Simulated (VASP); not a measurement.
# Ti2C (R-3m) in VASP: single point with r2SCAN+rVV10

Aim: the single point of Ti2C with r2SCAN+rVV10.

Program: VASP 6.6.1. These are calculated values, not measurements. Logs are shortened: lines on timing, memory, paths and dates and some standing lists are left out, and cuts for length are marked.

## (1) The cell of the first run

Symmetry: R-3m, No. 166, trigonal system. Conventional cell: a = 3.072 Å, b = 3.072 Å, c = 14.405 Å, α = 90.00°, β = 90.00°, γ = 120.00°. Ti (site symmetry 3m) has 3 C at 2.11 Å and 3 Ti at 2.88 Å within 2.9 Å. C (site symmetry -3m) has 6 Ti at 2.11 Å within 2.8 Å.

## (2) Single point, r2SCAN+rVV10

POSCAR

```
Ti2C
1.0
    1.5361352309      0.8868880891      4.8015997187
   -1.5361352309      0.8868880891      4.8015997187
    0.0000000000     -1.7737761782      4.8015997187
Ti C
2 1
Direct
    0.2455963818      0.2455963818      0.2455963818
    0.7544036182      0.7544036182      0.7544036182
    0.5000000000      0.5000000000      0.5000000000
```

INCAR.step1

```
SYSTEM = Ti2C
  PREC = Accurate
  ENCUT = 520
  ISMEAR = 0
  SIGMA = 0.1
  LREAL = .False.
  LASPH = .True.
  NELM = 100
  NBANDS = 21
  GGA = PE
  ALGO = Normal
  EDIFF = 1E-4
  LWAVE = .True.
  LCHARG = .False.
```

INCAR.step2

```
SYSTEM = Ti2C
  PREC = Accurate
  ENCUT = 520
  EDIFF = 1E-7
  ISMEAR = 0
  SIGMA = 0.1
  LREAL = .False.
  LASPH = .True.
  NELM = 100
  ALGO = Normal
  ISIF = 2
  LWAVE = .False.
  LCHARG = .False.
  METAGGA = R2SCAN
  LMIXTAU = .True.
  LUSE_VDW = .True.
  IVDW_NL = 2
  BPARAM = 11.95
  CPARAM = 0.0093
  NBANDS = 21
  ISTART = 1
```

KPOINTS

```
regular mesh
0
Gamma
  18 18 18
  0 0 0
```

Potentials or basis: VASP PAW PBE potentials, release 64 (Ti_sv, C).

On the command line:

```sh
$ cat potpaw_PBE.64/Ti_sv/POTCAR potpaw_PBE.64/C/POTCAR > POTCAR
$ cp INCAR.step1 INCAR
$ mpirun -np 1 vasp_std > vasp.out
$ cp INCAR.step2 INCAR
$ mpirun -np 1 vasp_std > vasp.out
```

OUTCAR:

```text
SYSTEM = Ti2C
   PREC = Accurate
   ENCUT = 520
   EDIFF = 1E-7
   ISMEAR = 0
   LREAL = .False.
   LASPH = .True.
   NELM = 100
   ISIF = 2
   METAGGA = R2SCAN
   IVDW_NL = 2
   BPARAM = 11.95
   ISTART = 1

 ion  position               nearest neighbor table
   1  0.246  0.246  0.246-   3 2.11   3 2.11   3 2.11   2 2.88   2 2.88   2 2.88
   2  0.754  0.754  0.754-   3 2.11   3 2.11   3 2.11   1 2.88   1 2.88   1 2.88
   3  0.500  0.500  0.500-   1 2.11   1 2.11   2 2.11   2 2.11   1 2.11   2 2.11

  LATTYP: Found a trigonal (rhomboedric) cell.
 ALAT       =     5.1187539293
 COS(alpha) =     0.8198806421

  Lattice vectors:

 A1 = (   1.5361352309,   0.8868880891,   4.8015997187)
 A2 = (  -1.5361352309,   0.8868880891,   4.8015997187)
 A3 = (   0.0000000000,  -1.7737761782,   4.8015997187)

Analysis of symmetry for initial positions (statically):
=====================================================================
 Subroutine PRICEL returns:
 Original cell was already a primitive cell.

 Routine SETGRP: Setting up the symmetry group for a
 trigonal (rhombohedral) supercell.

 Subroutine GETGRP returns: Found 12 space group operations
 (whereof 12 operations were pure point group operations)
 out of a pool of 12 trial point group operations.

The static configuration has the point symmetry D_3d.

Analysis of symmetry for dynamics (positions and initial velocities):
=====================================================================
 Subroutine PRICEL returns:
 Original cell was already a primitive cell.

 Routine SETGRP: Setting up the symmetry group for a
 trigonal (rhombohedral) supercell.

 Subroutine GETGRP returns: Found 12 space group operations
 (whereof 12 operations were pure point group operations)
 out of a pool of 12 trial point group operations.

The dynamic configuration has the point symmetry D_3d.

 Subroutine INISYM returns: Found 12 space group operations
 (whereof 12 operations are pure point group operations),
 and found     1 'primitive' translations

----------------------------------------------------------------------------------------

                                     Primitive cell

  volume of cell :      39.2496
[... 86 lines left out ...]
   LNONCOLLINEAR =      F non collinear calculations
   LSORBIT =      F    spin-orbit coupling
   LASPH  =      T    aspherical Exc in radial PAW
   ENCUT  =  520.0 eV  38.22 Ry    6.18 a.u.   9.52  9.52  9.52*2*pi/ulx,y,z
   NELM   =    100;   NELMIN=  2; NELMDL=  0     # of ELM steps
   EDIFF  = 0.1E-06   stopping-criterion for ELM
   LREAL  =      F    real-space projection
   EDIFFG = 0.1E-05   stopping-criterion for IOM
   NSW    =      0    number of steps for IOM
   IBRION =     -1    ionic relax: 0-MD 1-quasi-New 2-CG
   NFREE  =      0    steps in history (QN), initial steepest desc. (CG)
   ISIF   =      2    stress and relaxation
   ISYM   =      2    0-nonsym 1-usesym 2-fastsym
   POTIM  = 0.5000    time-step for ionic-motion
   TEBEG  =    0.0;   TEEND  =   0.0 temperature during run
   PSTRESS=    0.0 pullay stress
   NELECT =      28.0000    total number of electrons
   NUPDOWN=      -1.0000    fix difference up-down
   EMIN   =  10.00;   EMAX   =-10.00  energy-range for DOS
   EFERMI =   0.00;   METHOD = LEGACY
   ISMEAR =     0;   SIGMA  =   0.10  broadening in eV -4-tet -1-fermi 0-gaus
   EFERMI_NEDOS =   21; number of points for ismear=-14 and -15
   IALGO  =     38    algorithm
   IMIX   =      4    mixing-type and parameters
     AMIX     =   0.40;   BMIX     =  1.00
     AMIX_MAG =   1.60;   BMIX_MAG =  1.00
  volume/ion in A,a.u.               =      13.08        88.29
  Fermi-wavevector in a.u.,A,eV,Ry     =   1.462791  2.764275 29.113178  2.139758
  Thomas-Fermi vector in A             =   2.578963
   LORBIT       =      0    0 simple, 1 ext, 2 COOP (PROOUT), +10 PAW based schemes
   METAGGA = R2SCAN    functional components
   LHFCALC =     F    Hartree Fock is set to
   AEXX    =    0.0000 exact exchange contribution
   IVDW_NL    =     2    kernel type
   BPARAM     =11.9500
   IVDW    =     0    specifies the selected vdW correction
   LEPSILON=     F    determine dielectric tensor
   LRPA    =     F    only Hartree local field effects (RPA)
 non-spin polarized calculation
 Gauss-broadening in eV      SIGMA  =   0.10
  energy-cutoff  :      520.00
  volume of cell :       39.25
 maximum number of plane-waves:      1072
 NGX is ok and might be reduce to    40

 number of electron      28.0000003 magnetization

 Free energy of the ion-electron system (eV)
  ---------------------------------------------------
  ext. energy  EPLUGINS =         0.00000000
  ---------------------------------------------------
  free energy    TOTEN  =       -37.46709120 eV

  energy without entropy =      -37.45726538  energy(sigma->0) =      -37.46217829

 E-fermi :   8.5831     XC(G=0): -12.7942

 val. band max:        8.5818704980   @ k =  -0.3889   0.2778   0.2222
 cond. band min:       8.5845884459   @ k =  -0.3333   0.3889   0.3333
 fundamental gap:      0.0027179480
 Fermi energy:         8.5830910096

 k-point     1 :       0.0000    0.0000    0.0000
  band No.  band energies     occupation
      1     -50.5728      2.00000
      2     -50.4647      2.00000
      3     -26.1198      2.00000
      4     -25.5762      2.00000
      5     -25.5762      2.00000
      6     -25.5194      2.00000
[... 565 lines left out ...]
     20      12.1524      0.00000
     21      13.7005      0.00000

 [... further k-points ...]

------------------------ aborting loop because EDIFF is reached ----------------------------------------

  FORCE on cell =-STRESS in cart. coord.  units (eV):
  Direction    XX          YY          ZZ          XY          YZ          ZX
  --------------------------------------------------------------------------------------
  -------------------------------------------------------------------------------------
  Total        0.1965914      0.1965914      0.1819738      0.0000000      0.0000000      0.0000000
  in kB        8.0248989      8.0248989      7.4282077      0.0000000      0.0000000      0.0000000
  external PRESSURE =       7.8260018 kB  Pullay stress =       0.0000000 kB

 VOLUME and BASIS-vectors are now :
 -----------------------------------------------------------------------------
  energy-cutoff  :      520.00
  volume of cell :       39.25
      direct lattice vectors                 reciprocal lattice vectors
     1.536135231  0.886888089  4.801599719     0.325492177  0.187922996  0.069421308
    -1.536135231  0.886888089  4.801599719    -0.325492177  0.187922996  0.069421308
     0.000000000 -1.773776178  4.801599719     0.000000000 -0.375845992  0.069421308

 POSITION                                       TOTAL-FORCE (eV/Angst)
 -----------------------------------------------------------------------------------
      0.00000      0.00000      3.53777         0.000000      0.000000      0.089284
      0.00000      0.00000     10.86703         0.000000     -0.000000     -0.089284
      0.00000      0.00000      7.20240         0.000000      0.000000     -0.000000
 -----------------------------------------------------------------------------------
    total drift:                                0.000000      0.000000     -0.000000

  FREE ENERGIE OF THE ION-ELECTRON SYSTEM (eV)
  ---------------------------------------------------
  free  energy   TOTEN  =       -37.4670911995 eV

  energy  without entropy=      -37.4572653831  energy(sigma->0) =      -37.46217829
```

It took 33 min on 1 thread of Intel Xeon 6975P-C (Granite Rapids), shared host; peak memory 0.81 GiB.

What came out:

| Quantity | Value |
| --- | --- |
| Free energy | -37.4671 eV |
| Pressure | 0.8 GPa |
| Largest force | 0.089 eV/Å |
| Band gap on the k mesh | zero (bands 14 and 15 overlap by 1.10 eV) |

Forces on the atoms (eV/Å):
```
Ti   0.000  0.000  0.089
Ti   0.000  0.000 -0.089
C    0.000  0.000  0.000
```

Caveat: the PAW data sets were made with another functional, which shifts forces and pressure a little.
